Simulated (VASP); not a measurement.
Wanted: the native input for a VASP 6.6.1 run.

| Quantity | Value |
| --- | --- |
| Task | single point |
| Functional | PBE |
| Dispersion | D3(BJ) |
| Potentials or basis | VASP PAW PBE potentials, release 64 (Mg, O) |
| Cutoff | 520 eV |
| k mesh | 9 × 9 × 1 |
| Occupations | gaussian, width 0.02 eV |
| Spin | no spin polarisation |
| Dipole correction | yes |
| Further INCAR settings | ALGO = Normal; EDIFF = 1e-06; NBANDS = 11; NELMDL = -8 |

The structure of MgO lies in POSCAR:

```
MgO
1.0
    3.2570000000      0.0000000000      0.0000000000
   -1.6285000000      2.8206447401      0.0000000000
    0.0000000000      0.0000000000     28.0000000000
Mg O
1 1
Direct
    0.3333333333      0.6666666667      0.5076607143
    0.6666666667      0.3333333333      0.4923392857
```

The input as run:

INCAR

```
PREC = Accurate
ENCUT = 520
EDIFF = 1E-6
ISMEAR = 0
SIGMA = 0.02
LREAL = False
LASPH = True
NELM = 120
ALGO = Normal
ISIF = 2
LWAVE = False
LCHARG = False
LDIPOL = True
IDIPOL = 3
DIPOL = 0.5 0.5 0.500
GGA = PE
IVDW = 12
NBANDS = 11
GGA_COMPAT = False
NELMDL = -8
```

KPOINTS

```
regular mesh
0
Gamma
  9 9 1
```

Potentials or basis: VASP PAW PBE potentials, release 64 (Mg, O).

Command:

```sh
$ cat potpaw_PBE.64/Mg/POTCAR potpaw_PBE.64/O/POTCAR > POTCAR
$ mpirun -np 1 vasp_std > vasp.out
```

It gave:

```json
{
  "Largest force": "2.021 eV/Å",
  "Band gap on the k mesh": "2.20 eV (least direct gap 2.24 eV)",
  "Dispersion energy per atom": "-0.082 eV"
}
```

Run time: 98 s on 1 thread of Intel Xeon 8259CL, on a shared host, peak memory 0.34 GiB.
